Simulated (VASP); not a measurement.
**Co: single point with PBEsol**

System: Co, a slab with vacuum.

```
Co
1.0
     2.45642    0.00000    0.00000
    -1.22821    2.12732    0.00000
     0.00000    0.00000   22.93883
Co
5
Direct
  0.33333 0.66667 0.32696
  0.66667 0.33333 0.41348
  0.33333 0.66667 0.50000
  0.66667 0.33333 0.58652
  0.33333 0.66667 0.67304
```

```
Program                : VASP 6.6.1
Task                   : single point
Functional             : PBEsol
Potentials or basis    : VASP PAW PBE potentials, release 64 (Co)
Cutoff                 : 520 eV
k mesh                 : 15 × 15 × 1
Occupations            : gaussian, width 0.01 eV
Spin                   : collinear spin, ferromagnetic start
Starting moments       : [1.8, 1.8, 1.8, 1.8, 1.8] μB
Dipole correction      : yes
Further INCAR settings : ALGO = Normal; EDIFF = 1e-06; NBANDS = 34; NELMDL = -8
```

- Largest force: 0.402 eV/Å
- Net moment: 8.40 μB per cell
- Site moments: Co +1.75, +1.66, +1.60 (each value once) μB
- Valence electrons inside the program's atomic spheres: Co 8.17, 8.36, 8.37 (each value once)

Forces on the atoms (eV/Å):
```
Co   0.000  0.000  0.351
Co   0.000  0.000 -0.402
Co   0.000  0.000  0.000
Co   0.000  0.000  0.402
Co   0.000  0.000 -0.351
```

Levels at points of the mesh, in eV from the Fermi level:
Spin up:
| k point | band 24 | band 25 | band 26 | band 27 | band 28 | band 29 | band 30 | band 31 |
| --- | --- | --- | --- | --- | --- | --- | --- | --- |
| (0.00, 0.00, 0.00) | -1.12 | -1.12 | -0.93 | -0.93 | -0.82 | -0.82 | -0.66 | 0.05 |
Spin down:
```csv
k point,band 14,band 15,band 16,band 17,band 18,band 19,band 20,band 21,band 22,band 23
"(0.00, 0.00, 0.00)",-0.92,-0.92,-0.77,-0.77,-0.67,-0.67,-0.24,0.00,0.00,0.16
```

It took 9.4 min on 1 thread of Oxide Virtual Turin-like Processor (shared host), peak memory 0.32 GiB.

Caveat: the PAW data sets were made with another functional, which shifts forces and pressure a little.
